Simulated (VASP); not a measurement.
# Pt (P2_1/m) in VASP: further runs

The runs below take Pt through single point, with LDA.

Everything below comes from runs of VASP 6.6.1. Logs are shortened: lines on timing, memory, paths and dates and some standing lists are left out, and cuts for length are marked.

## (1) The cell of the first run

Symmetry: P2_1/m, No. 11, monoclinic system. The conventional cell has a = 2.708 Å, b = 4.677 Å, c = 2.708 Å, α = 90.00°, β = 120.00°, γ = 90.00°. Pt (site symmetry m) has 12 Pt at 2.69 to 2.89 Å within 3.5 Å.

## (2) Single point, LDA (atoms displaced along several vibrational modes)

Contents of INCAR:

```
SYSTEM = Pt
PREC = Accurate
ENCUT = 570
EDIFF = 1E-6
ISMEAR = 0
SIGMA = 0.15
LREAL = .False.
LASPH = .True.
NELM = 120
ALGO = Normal
ISIF = 2
LWAVE = .False.
LCHARG = .False.
GGA = CA
NBANDS = 44
GGA_COMPAT = .False.
```

Contents of KPOINTS:

```
Automatic mesh
0
Gamma
  18 18 6
  0 0 0
```

Contents of POSCAR:

```
Pt
1.0
    2.7082945870      0.0000000000      0.0000000000
   -1.3541472935      2.3454519133      0.0000000000
    0.0000000000      0.0000000000      9.3530207388
Pt
4
Direct
    0.6393514011      0.3555039008      0.3750000000
    0.6393514011      0.3555039008      0.8750000000
    0.3606485989      0.6444960992      0.1250000000
    0.3606485989      0.6444960992      0.6250000000
```

Potentials or basis: VASP PAW LDA potentials, release 64 (Pt_sv_GW).

Started as:

```
cat potpaw_LDA.64/Pt_sv_GW/POTCAR > POTCAR
mpirun -np 1 vasp_std > vasp.out
```

OUTCAR:

```text
SYSTEM = Pt
   PREC = Accurate
   ENCUT = 570
   EDIFF = 1E-6
   ISMEAR = 0
   LREAL = .False.
   LASPH = .True.
   NELM = 120
   ISIF = 2
   GGA = CA

 ion  position               nearest neighbor table
   1  0.639  0.356  0.375-   3 2.69   4 2.69   3 2.88   4 2.88   3 2.89   4 2.89
   2  0.639  0.356  0.875-   3 2.69   4 2.69   3 2.88   4 2.88   3 2.89   4 2.89
   3  0.361  0.644  0.125-   1 2.69   2 2.69   1 2.88   2 2.88   1 2.89   2 2.89
   4  0.361  0.644  0.625-   1 2.69   2 2.69   1 2.88   2 2.88   1 2.89   2 2.89

  LATTYP: Found a hexagonal cell.
 ALAT       =     2.7082945870
 C/A-ratio  =     3.4534724486

  Lattice vectors:

 A1 = (   2.7082945870,   0.0000000000,   0.0000000000)
 A2 = (  -1.3541472935,   2.3454519133,   0.0000000000)
 A3 = (   0.0000000000,   0.0000000000,   9.3530207388)

Analysis of symmetry for initial positions (statically):
=====================================================================
 Subroutine PRICEL returns following result:

  LATTYP: Found a hexagonal cell.
 ALAT       =     2.7082945870
 C/A-ratio  =     1.7267362243

  Lattice vectors:

 A1 = (   2.7082945870,   0.0000000000,   0.0000000000)
 A2 = (  -1.3541472935,   2.3454519133,   0.0000000000)
 A3 = (   0.0000000000,   0.0000000000,   4.6765103694)

   2 primitive cells build up your supercell.

 Routine SETGRP: Setting up the symmetry group for a
 hexagonal supercell.

 Subroutine GETGRP returns: Found  4 space group operations
 (whereof  2 operations were pure point group operations)
 out of a pool of 24 trial point group operations.

The static configuration has the point symmetry S_2 .
 The point group associated with its full space group is C_2h.

Analysis of symmetry for dynamics (positions and initial velocities):
=====================================================================
 Subroutine PRICEL returns following result:

  LATTYP: Found a hexagonal cell.
 ALAT       =     2.7082945870
 C/A-ratio  =     1.7267362243

  Lattice vectors:

 A1 = (   2.7082945870,   0.0000000000,   0.0000000000)
 A2 = (  -1.3541472935,   2.3454519133,   0.0000000000)
 A3 = (   0.0000000000,   0.0000000000,   4.6765103694)

   2 primitive cells build up your supercell.

 Routine SETGRP: Setting up the symmetry group for a
 hexagonal supercell.

 Subroutine GETGRP returns: Found  4 space group operations
 (whereof  2 operations were pure point group operations)
 out of a pool of 24 trial point group operations.

[... 94 lines left out ...]
   ICHARG =      2    charge: 1-file 2-atom 10-const
   ISPIN  =      1    spin polarized calculation?
   LNONCOLLINEAR =      F non collinear calculations
   LSORBIT =      F    spin-orbit coupling
   LASPH  =      T    aspherical Exc in radial PAW
   ENCUT  =  570.0 eV  41.89 Ry    6.47 a.u.   5.27  5.27 18.21*2*pi/ulx,y,z
   NELM   =    120;   NELMIN=  2; NELMDL= -5     # of ELM steps
   EDIFF  = 0.1E-05   stopping-criterion for ELM
   LREAL  =      F    real-space projection
   EDIFFG = 0.1E-04   stopping-criterion for IOM
   NSW    =      0    number of steps for IOM
   IBRION =     -1    ionic relax: 0-MD 1-quasi-New 2-CG
   NFREE  =      0    steps in history (QN), initial steepest desc. (CG)
   ISIF   =      2    stress and relaxation
   ISYM   =      2    0-nonsym 1-usesym 2-fastsym
   POTIM  = 0.5000    time-step for ionic-motion
   TEBEG  =    0.0;   TEEND  =   0.0 temperature during run
   PSTRESS=    0.0 pullay stress
   NELECT =      72.0000    total number of electrons
   NUPDOWN=      -1.0000    fix difference up-down
   EMIN   =  10.00;   EMAX   =-10.00  energy-range for DOS
   EFERMI =   0.00;   METHOD = LEGACY
   ISMEAR =     0;   SIGMA  =   0.15  broadening in eV -4-tet -1-fermi 0-gaus
   EFERMI_NEDOS =   21; number of points for ismear=-14 and -15
   IALGO  =     38    algorithm
   IMIX   =      4    mixing-type and parameters
     AMIX     =   0.40;   BMIX     =  1.00
     AMIX_MAG =   1.60;   BMIX_MAG =  1.00
  volume/ion in A,a.u.               =      14.85       100.23
  Fermi-wavevector in a.u.,A,eV,Ry     =   1.745397  3.298322 41.448933  3.046411
  Thomas-Fermi vector in A             =   2.817092
   LORBIT       =      0    0 simple, 1 ext, 2 COOP (PROOUT), +10 PAW based schemes
   GGA     = CA    functional components
   LHFCALC =     F    Hartree Fock is set to
   AEXX    =    0.0000 exact exchange contribution
   IVDW    =     0    specifies the selected vdW correction
   LEPSILON=     F    determine dielectric tensor
   LRPA    =     F    only Hartree local field effects (RPA)
 non-spin polarized calculation
 Gauss-broadening in eV      SIGMA  =   0.15
  energy-cutoff  :      570.00
  volume of cell :       59.41
 maximum number of plane-waves:      1856
 NGX is ok and might be reduce to    24

 number of electron      72.0000000 magnetization

 Free energy of the ion-electron system (eV)
  ---------------------------------------------------
  ext. energy  EPLUGINS =         0.00000000
  ---------------------------------------------------
  free energy    TOTEN  =       -29.05258673 eV

  energy without entropy =      -28.98745965  energy(sigma->0) =      -29.02002319

 E-fermi :  10.7284     XC(G=0): -14.4646

 val. band max:       10.7283426243   @ k =   0.2778   0.3333  -0.3333
 cond. band min:      10.7296568475   @ k =   0.3333   0.2778   0.3333
 fundamental gap:      0.0013142232
 Fermi energy:        10.7283598183

 k-point     1 :       0.0000    0.0000    0.0000
  band No.  band energies     occupation
      1     -87.5795      2.00000
      2     -87.5646      2.00000
      3     -87.5646      2.00000
      4     -87.5492      2.00000
      5     -42.1380      2.00000
      6     -41.9233      2.00000
[... 1117 lines left out ...]
     43      18.1831      0.00000
     44      18.9694      0.00000

 [... further k-points ...]
[... 5 lines left out ...]
  --------------------------------------------------------------------------------------
  -------------------------------------------------------------------------------------
  Total        0.2072897     -0.4027876      0.7318492     -0.5094360      0.0000000      0.0000000
  in kB        5.5900286    -10.8620635     19.7359427    -13.7380748      0.0000000      0.0000000
  external PRESSURE =       4.8213026 kB  Pullay stress =       0.0000000 kB

 VOLUME and BASIS-vectors are now :
 -----------------------------------------------------------------------------
  energy-cutoff  :      570.00
  volume of cell :       59.41
      direct lattice vectors                 reciprocal lattice vectors
     2.708294587  0.000000000  0.000000000     0.369236052  0.213178534  0.000000000
    -1.354147294  2.345451913  0.000000000     0.000000000  0.426357068  0.000000000
     0.000000000  0.000000000  9.353020739     0.000000000  0.000000000  0.106917329

 POSITION                                       TOTAL-FORCE (eV/Angst)
 -----------------------------------------------------------------------------------
      1.25015      0.83382      3.50738         0.147271     -0.106667     -0.000000
      1.25015      0.83382      8.18389         0.147271     -0.106667      0.000000
      0.10400      1.51163      1.16913        -0.147271      0.106667      0.000000
      0.10400      1.51163      5.84564        -0.147271      0.106667      0.000000
 -----------------------------------------------------------------------------------
    total drift:                                0.000000     -0.000000     -0.000000

  FREE ENERGIE OF THE ION-ELECTRON SYSTEM (eV)
  ---------------------------------------------------
  free  energy   TOTEN  =       -29.0525867314 eV

  energy  without entropy=      -28.9874596509  energy(sigma->0) =      -29.02002319
```

Run time: 13 min. Hardware: 1 thread of Intel Xeon 6975P-C (Granite Rapids), shared host; peak memory 1.3 GiB.

What came out:

| Property | Result |
| --- | --- |
| Free energy | -29.0526 eV |
| Pressure | 0.5 GPa |
| Largest force | 0.182 eV/Å |
| Band gap on the k mesh | zero (bands 36 and 37 overlap by 1.44 eV) |

Forces on the atoms (eV/Å):
```
Pt   0.147 -0.107  0.000
Pt   0.147 -0.107  0.000
Pt  -0.147  0.107  0.000
Pt  -0.147  0.107  0.000
```

Caveat: the cell differs from its parent crystal (atoms displaced along several vibrational modes); spin-orbit coupling is left out, which moves the levels of the heavy elements.

## (3) Single point, LDA (atoms displaced along several vibrational modes)

Contents of INCAR:

```
SYSTEM = Pt
  PREC = Accurate
  ENCUT = 520
  EDIFF = 1E-6
  ISMEAR = 0
  SIGMA = 0.15
  LREAL = .FALSE.
  LASPH = .TRUE.
  NELM = 100
  ALGO = Fast
  ISIF = 2
  LWAVE = .FALSE.
  LCHARG = .TRUE.
  GGA = CA
  LELF = .TRUE.
  LVHAR = .TRUE.
  NBANDS = 28
```

Contents of KPOINTS:

```
Automatic mesh
0
G
  18 18 6
  0 0 0
```

Contents of POSCAR:

```
Pt
1.0
    2.7082945870      0.0000000000      0.0000000000
   -1.3541472935      2.3454519133      0.0000000000
    0.0000000000      0.0000000000      9.3530207388
Pt
4
Direct
    0.6544941803      0.3665891846      0.3750000000
    0.6544941803      0.3665891846      0.8750000000
    0.3455058197      0.6334108154      0.1250000000
    0.3455058197      0.6334108154      0.6250000000
```

Potentials or basis: VASP PAW LDA potentials, release 64 (Pt).

Started as:

```
cat potpaw_LDA.64/Pt/POTCAR > POTCAR
mpirun -np 1 vasp_std > vasp.out
```

It took 27 min on 1 thread of Intel Xeon 8259CL, shared host; peak memory 0.79 GiB.

Results (log left out):

| Item | Value |
| --- | --- |
| Free energy | -29.7848 eV |
| Pressure | 1.8 GPa |
| Largest force | 0.162 eV/Å |
| Band gap on the k mesh | zero (bands 20 and 21 overlap by 1.45 eV) |

Forces on the atoms (eV/Å):
```
Pt   0.162 -0.007  0.000
Pt   0.162 -0.007  0.000
Pt  -0.162  0.007  0.000
Pt  -0.162  0.007  0.000
```

Stress tensor (GPa, compression positive):
```
 1.84 -1.26  0.00
-1.26  0.66  0.00
 0.00  0.00  2.86
```

Levels at points of the mesh, in eV from the Fermi level:
```tsv
k point	band 16	band 17	band 18	band 19	band 20	band 21	band 22	band 23	band 24	band 25
(0.00, 0.00, 0.00)	-2.42	-1.50	-1.04	-1.04	-0.96	-0.76	-0.76	-0.74	0.11	5.21
(0.50, 0.00, 0.00)	-0.21	0.35	0.44	0.44	0.50	1.87	1.87	2.24	4.06	6.76
(0.00, 0.50, 0.00)	-0.05	0.40	0.45	0.45	0.45	1.99	2.16	2.16	4.26	6.52
(0.50, 0.50, 0.00)	-0.03	0.23	0.43	0.43	0.63	1.04	1.04	2.89	3.46	7.30
(0.00, 0.00, 0.50)	-2.82	-1.94	-1.94	-1.20	-1.20	-0.67	-0.67	-0.21	-0.21	8.00
(0.50, 0.00, 0.50)	-0.61	0.39	0.39	0.48	0.48	1.19	1.19	3.54	3.54	7.04
(0.00, 0.50, 0.50)	-0.29	0.43	0.43	0.45	0.45	0.89	0.89	3.77	3.77	6.78
(0.50, 0.50, 0.50)	-0.68	0.29	0.29	0.57	0.57	1.99	1.99	2.88	2.88	7.73
```

Caveat: the cell differs from its parent crystal (atoms displaced along several vibrational modes); spin-orbit coupling is left out, which moves the levels of the heavy elements.

[end of part 1 of 2]
